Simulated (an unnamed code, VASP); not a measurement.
C: VASP beside the unnamed code

```xyz
2
Lattice="0.0000 1.7658 1.7658 1.7658 0.0000 1.7658 1.7658 1.7658 0.0000" Properties=species:S:1:pos:R:3 pbc="T T T"
C     0.0000    0.0000    0.0000
C     0.8829    0.8829    0.8829
```

Alike in both runs: functional LDA; k mesh 10 × 10 × 10; occupations gaussian, width 0.1 eV; no spin polarisation.

The unnamed code relaxed the structure, and its values are those at the end. VASP's run is a single point on that final structure, the one shown.

|  | VASP | unnamed code |
| --- | --- | --- |
| version | VASP 6.6.1 | unnamed code |
| potentials or method | VASP PAW LDA potentials, release 64 (C), cutoff 600 eV | scalar-relativistic, plane waves, PAW |
| valence electrons in the cell | 8 | 8 |

VASP gave:

* gap on the k mesh at the Fermi level (eV): 4.20
* least direct gap on the mesh (eV): 5.63
* pressure (GPa): 0.9

Question: Estimate the unnamed code's values.

Answer: gap on the k mesh at the Fermi level (eV): 4.21; least direct gap on the mesh (eV): 5.62; pressure (GPa): -0.1.

LDA's correlation is that of Perdew and Zunger in VASP and of Perdew and Wang (1992) in the unnamed code.

Cost of the runs:

|  | VASP | unnamed code |
| --- | --- | --- |
| wall time | not given | 1.1 s |
| run on | 1 core | 4 threads |
| processor | AMD EPYC 7R13 | Arm Neoverse V2 |
| launch command | `mpirun -np 1 vasp_std > vasp.out` | `dft run input.yaml --threads 4 --pin off --max-ram 10240MiB --backend cpu --events-out ev --progress --plain --runs-dir out` |

Each time is that of a single run on a host shared with other jobs, which can slow it. The unnamed code's time covers its whole relaxation, of 4 steps. The unnamed code was a development build. These times show the scale of the cost.
